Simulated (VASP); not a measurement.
# AlH5 (P6/mmm) in VASP: single point with PBE

Aim: the single point of AlH5 with PBE.

Everything below comes from runs of VASP 6.6.1. Logs are shortened: lines on timing, memory, paths and dates and some standing lists are left out, and cuts for length are marked.

### 1 The cell of the first run

The structure is hexagonal, space group P6/mmm (No. 191). Conventional cell: a = 3.508 Å, b = 3.508 Å, c = 2.732 Å, α = 90.00°, β = 90.00°, γ = 120.00°. Within 2.8 Å of Al (site symmetry 6/mmm) lie 18 H at 2.03 to 2.22 Å and 2 Al at 2.73 Å. H (site symmetry mmm) has 8 H at 1.70 to 1.75 Å and 4 Al at 2.22 Å within 2.3 Å. Within 2.3 Å of H (site symmetry -6m2) lie 9 H at 1.70 to 2.03 Å and 3 Al at 2.03 Å.

### 2 Single point, PBE

The input, INCAR:

```
SYSTEM = AlH5
ALGO     = Normal         ! electronic algorithm
EDIFF    = 1E-6           ! SCF threshold, eV
ENCUT    = 500            ! plane-wave cutoff, eV
GGA      = PE             ! functional
GGA_COMPAT= .FALSE.      
ISIF     = 2              ! what is computed and relaxed
ISMEAR   = -5             ! smearing method
LASPH    = .TRUE.         ! aspherical terms in the spheres
LCHARG   = .FALSE.        ! write CHGCAR
LREAL    = .FALSE.        ! projectors in reciprocal space
LWAVE    = .FALSE.        ! write WAVECAR
NBANDS   = 13             ! bands
NELM     = 120            ! most SCF steps
PREC     = Accurate       ! precision mode
SIGMA    = 0.1            ! smearing width, eV
```

The input, KPOINTS:

```
k-points
0
G
  12 12 14
  0 0 0
```

The input, POSCAR:

```
AlH5
1.0
    3.5078865016      0.0000000000      0.0000000000
   -1.7539432508      3.0379188240      0.0000000000
    0.0000000000      0.0000000000      2.7318967970
Al H
1 5
Direct
    0.0000000000      0.0000000000      0.0000000000
    0.5000000000      0.0000000000      0.5000000000
    0.5000000000      0.5000000000      0.5000000000
    0.0000000000      0.5000000000      0.5000000000
    0.3333333333      0.6666666667      0.0000000000
    0.6666666667      0.3333333333      0.0000000000
```

Potentials or basis: VASP PAW PBE potentials, release 64 (Al, H).

The run is started by

```sh
> cat potpaw_PBE.64/Al/POTCAR potpaw_PBE.64/H/POTCAR > POTCAR
> mpirun -np 1 vasp_std > vasp.out
```

OUTCAR:

```text
SYSTEM = AlH5
   EDIFF = 1E-6
   ENCUT = 500
   GGA = PE
   ISIF = 2
   ISMEAR = -5
   LASPH = .TRUE.
   LREAL = .FALSE.
   NELM = 120
   PREC = Accurate

 ion  position               nearest neighbor table
   1  0.000  0.000  0.000-   5 2.03   6 2.03   6 2.03   5 2.03   6 2.03   5 2.03
   2  0.500  0.000  0.500-
   3  0.500  0.500  0.500-
   4  0.000  0.500  0.500-
   5  0.333  0.667  0.000-   1 2.03   1 2.03   1 2.03
   6  0.667  0.333  0.000-   1 2.03   1 2.03   1 2.03

  LATTYP: Found a hexagonal cell.
 ALAT       =     3.5078865016
 C/A-ratio  =     0.7787871118

  Lattice vectors:

 A1 = (   3.5078865016,   0.0000000000,   0.0000000000)
 A2 = (  -1.7539432508,   3.0379188240,   0.0000000000)
 A3 = (   0.0000000000,   0.0000000000,   2.7318967970)

Analysis of symmetry for initial positions (statically):
=====================================================================
 Subroutine PRICEL returns:
 Original cell was already a primitive cell.

 Routine SETGRP: Setting up the symmetry group for a
 hexagonal supercell.

 Subroutine GETGRP returns: Found 24 space group operations
 (whereof 24 operations were pure point group operations)
 out of a pool of 24 trial point group operations.

The static configuration has the point symmetry D_6h.

Analysis of symmetry for dynamics (positions and initial velocities):
=====================================================================
 Subroutine PRICEL returns:
 Original cell was already a primitive cell.

 Routine SETGRP: Setting up the symmetry group for a
 hexagonal supercell.

 Subroutine GETGRP returns: Found 24 space group operations
 (whereof 24 operations were pure point group operations)
 out of a pool of 24 trial point group operations.

The dynamic configuration has the point symmetry D_6h.

 Subroutine INISYM returns: Found 24 space group operations
 (whereof 24 operations are pure point group operations),
 and found     1 'primitive' translations

----------------------------------------------------------------------------------------

                                     Primitive cell

  volume of cell :      29.1129

  direct lattice vectors                    reciprocal lattice vectors
     3.507886502  0.000000000  0.000000000     0.285071937  0.164586360  0.000000000
    -1.753943251  3.037918824  0.000000000     0.000000000  0.329172719  0.000000000
     0.000000000  0.000000000  2.731896797     0.000000000  0.000000000  0.366046038

  length of vectors
     3.507886502  3.507886502  2.731896797     0.329172719  0.329172719  0.366046038

  position of ions in fractional coordinates (direct lattice)
     0.000000000  0.000000000  0.000000000
     0.500000000  0.000000000  0.500000000
     0.500000000  0.500000000  0.500000000
     0.000000000  0.500000000  0.500000000
     0.333333333  0.666666667  0.000000000
     0.666666667  0.333333333  0.000000000

  ion indices of the primitive-cell ions
   primitive index   ion index
                 1           1
                 2           2
                 3           3
                 4           4
                 5           5
                 6           6

----------------------------------------------------------------------------------------

 KPOINTS: k-points

Automatic generation of k-mesh.
 Grid dimensions read from file:
 generate k-points for:   12   12   14

 Generating k-lattice:

  Cartesian coordinates                     Fractional coordinates (reciprocal lattice)
     0.023755995  0.013715530  0.000000000     0.083333333  0.000000000  0.000000000
     0.000000000  0.027431060  0.000000000     0.000000000  0.083333333  0.000000000
     0.000000000  0.000000000  0.026146146     0.000000000  0.000000000  0.071428571

  Length of vectors
     0.027431060  0.027431060  0.026146146

  Shift w.r.t. Gamma in fractional coordinates (k-lattice)
     0.000000000  0.000000000  0.000000000

 TETIRR: Found   2051 inequivalent tetrahedra from    12096

 Subroutine IBZKPT returns following result:
 ===========================================

 Found    152 irreducible k-points:

 Following reciprocal coordinates:
            Coordinates               Weight
  0.000000  0.000000  0.000000      1.000000
  0.083333 -0.000000  0.000000      6.000000
  0.166667 -0.000000  0.000000      6.000000
  0.250000 -0.000000  0.000000      6.000000
  0.333333 -0.000000  0.000000      6.000000
  0.416667 -0.000000  0.000000      6.000000
[... 16 lines left out ...]
  0.250000 -0.000000  0.071429     12.000000
  0.333333 -0.000000  0.071429     12.000000
 [... further k-points ...]
   k-points           NKPTS =    152   k-points in BZ     NKDIM =    152   number of bands    NBANDS=     13
   number of dos      NEDOS =    301   number of ions     NIONS =      6
   total plane-waves  NPLWV =  15680
   dimension x,y,z NGX =    28 NGY =   28 NGZ =   20
   dimension x,y,z NGXF=    56 NGYF=   56 NGZF=   40
   ions per type =               1   5
   NGX,Y,Z   is equivalent  to a cutoff of  13.27, 13.27, 12.17 a.u.
   NGXF,Y,Z  is equivalent  to a cutoff of  26.54, 26.54, 24.34 a.u.
 SYSTEM =  AlH5
   PREC   = accura    normal or accurate (medium, high low for compatibility)
   ISTART =      0    job   : 0-new  1-cont  2-samecut
   ICHARG =      2    charge: 1-file 2-atom 10-const
   ISPIN  =      1    spin polarized calculation?
   LNONCOLLINEAR =      F non collinear calculations
   LSORBIT =      F    spin-orbit coupling
   LASPH  =      T    aspherical Exc in radial PAW
   ENCUT  =  500.0 eV  36.75 Ry    6.06 a.u.   6.40  6.40  4.98*2*pi/ulx,y,z
   NELM   =    120;   NELMIN=  2; NELMDL= -5     # of ELM steps
   EDIFF  = 0.1E-05   stopping-criterion for ELM
   LREAL  =      F    real-space projection
   EDIFFG = 0.1E-04   stopping-criterion for IOM
   NSW    =      0    number of steps for IOM
   IBRION =     -1    ionic relax: 0-MD 1-quasi-New 2-CG
   NFREE  =      0    steps in history (QN), initial steepest desc. (CG)
   ISIF   =      2    stress and relaxation
   ISYM   =      2    0-nonsym 1-usesym 2-fastsym
   POTIM  = 0.5000    time-step for ionic-motion
   TEBEG  =    0.0;   TEEND  =   0.0 temperature during run
   PSTRESS=    0.0 pullay stress
   NELECT =       8.0000    total number of electrons
   NUPDOWN=      -1.0000    fix difference up-down
   EMIN   =  10.00;   EMAX   =-10.00  energy-range for DOS
   EFERMI =   0.00;   METHOD = LEGACY
   ISMEAR =    -5;   SIGMA  =   0.10  broadening in eV -4-tet -1-fermi 0-gaus
   EFERMI_NEDOS =   21; number of points for ismear=-14 and -15
   IALGO  =     38    algorithm
   IMIX   =      4    mixing-type and parameters
     AMIX     =   0.40;   BMIX     =  1.00
     AMIX_MAG =   1.60;   BMIX_MAG =  1.00
  volume/ion in A,a.u.               =       4.85        32.74
  Fermi-wavevector in a.u.,A,eV,Ry     =   1.064330  2.011291 15.412647  1.132798
  Thomas-Fermi vector in A             =   2.199844
   LORBIT       =      0    0 simple, 1 ext, 2 COOP (PROOUT), +10 PAW based schemes
   GGA     = PE    functional components
   LHFCALC =     F    Hartree Fock is set to
   AEXX    =    0.0000 exact exchange contribution
   IVDW    =     0    specifies the selected vdW correction
   LEPSILON=     F    determine dielectric tensor
   LRPA    =     F    only Hartree local field effects (RPA)
 non-spin polarized calculation
 Fermi weights with tetrahedron method with Bloechl corrections
  energy-cutoff  :      500.00
  volume of cell :       29.11
 maximum number of plane-waves:       760
 NGX is ok and might be reduce to    28

 number of electron       7.9999998 magnetization

 Free energy of the ion-electron system (eV)
  ---------------------------------------------------
  ext. energy  EPLUGINS =         0.00000000
  ---------------------------------------------------
  free energy    TOTEN  =       -15.31450446 eV

  energy without entropy =      -15.31450446  energy(sigma->0) =      -15.31450446

 E-fermi :   6.0367     XC(G=0): -10.8820

 val. band max:        6.2563310173   @ k =   0.0000   0.0000   0.2857
 cond. band min:       5.8795365844   @ k =   0.0000   0.0000   0.1429
 fundamental gap:     -0.3767944329
 Fermi energy:         6.0367337635

 k-point     1 :       0.0000    0.0000    0.0000
  band No.  band energies     occupation
      1      -8.4510      2.00000
      2       5.2690      2.00000
      3       5.5512      2.00000
      4       5.5512      1.68525
      5       7.4336      0.00000
      6       9.0711      0.00000
      7       9.0711      0.00000
      8      10.0424      0.00000
      9      13.2759      0.00000
     10      22.4927      0.00000
     11      22.4927      0.00000
     12      25.0965      0.00000
     13      25.4930      0.00000

 k-point     2 :       0.0833   -0.0000    0.0000
  band No.  band energies     occupation
      1      -8.3444      2.00000
      2       3.6778      2.00000
      3       5.2645      2.00000
      4       6.4896     -0.00965
      5       7.3076      0.00000
      6       8.9594      0.00000
      7       9.5465      0.00000
      8      11.2875      0.00000
      9      13.3767      0.00000
     10      21.8442      0.00000
     11      22.3500      0.00000
     12      24.6074      0.00000
     13      24.8955      0.00000
[... 321 lines left out ...]
 k-point    23 :       0.2500   -0.0000    0.0714
  band No.  band energies     occupation
      1      -7.4009      2.00000
      2       0.1833      2.00000
      3       4.2077      2.00000
      4       4.9219      2.24724
      5       8.1694      0.00000
      6      10.3960      0.00000
      7      12.2206      0.00000
      8      15.0939      0.00000
      9      15.2158      0.00000
     10      19.2765      0.00000
     11      20.4922      0.00000
     12      21.4391      0.00000
     13      23.3847      0.00000

 k-point    24 :       0.3333   -0.0000    0.0714
  band No.  band energies     occupation
      1      -6.6807      2.00000
      2      -1.4654      2.00000
      3       3.7700      2.00000
      4       4.3516      2.01081
      5       8.7250      0.00000
      6      11.2833      0.00000
      7      13.8094      0.00000
      8      15.4331      0.00000
      9      16.1629      0.00000
     10      19.6592      0.00000
     11      20.1048      0.00000
     12      21.3182      0.00000
     13      22.2664      0.00000

 [... further k-points ...]

------------------------ aborting loop because EDIFF is reached ----------------------------------------

  FORCE on cell =-STRESS in cart. coord.  units (eV):
  Direction    XX          YY          ZZ          XY          YZ          ZX
  --------------------------------------------------------------------------------------
  -------------------------------------------------------------------------------------
  Total       -0.1426989     -0.1426989     -0.0239398      0.0000000     -0.0000000      0.0000000
  in kB       -7.8531751     -7.8531751     -1.3174853      0.0000000     -0.0000000      0.0000000
  external PRESSURE =      -5.6746118 kB  Pullay stress =       0.0000000 kB

 VOLUME and BASIS-vectors are now :
 -----------------------------------------------------------------------------
  energy-cutoff  :      500.00
  volume of cell :       29.11
      direct lattice vectors                 reciprocal lattice vectors
     3.507886502  0.000000000  0.000000000     0.285071937  0.164586360  0.000000000
    -1.753943251  3.037918824  0.000000000     0.000000000  0.329172719  0.000000000
     0.000000000  0.000000000  2.731896797     0.000000000  0.000000000  0.366046038

 POSITION                                       TOTAL-FORCE (eV/Angst)
 -----------------------------------------------------------------------------------
      0.00000      0.00000      0.00000        -0.000000      0.000000      0.000000
      1.75394      0.00000      1.36595        -0.000000      0.000000      0.000000
      0.87697      1.51896      1.36595        -0.000000      0.000000      0.000000
     -0.87697      1.51896      1.36595        -0.000000      0.000000      0.000000
     -0.00000      2.02528      0.00000        -0.000000      0.000000     -0.000000
      1.75394      1.01264      0.00000         0.000000      0.000000      0.000000
 -----------------------------------------------------------------------------------
    total drift:                                0.000000     -0.000000      0.000000

  FREE ENERGIE OF THE ION-ELECTRON SYSTEM (eV)
  ---------------------------------------------------
  free  energy   TOTEN  =       -15.3145044580 eV

  energy  without entropy=      -15.3145044580  energy(sigma->0) =      -15.31450446
```

It took 58 s on 1 thread of Intel Xeon 8481C, shared host; peak memory 0.18 GiB.

What came out:

```
Free energy            : -15.3145 eV
Pressure               : -0.6 GPa
Band gap on the k mesh : zero (bands 4 and 5 overlap by 8.40 eV)
```

Stress tensor (GPa, compression positive):
```
-0.79  0.00  0.00
 0.00 -0.79  0.00
 0.00  0.00 -0.13
```

Caveat: tetrahedron occupations give inexact forces and stress in metals.
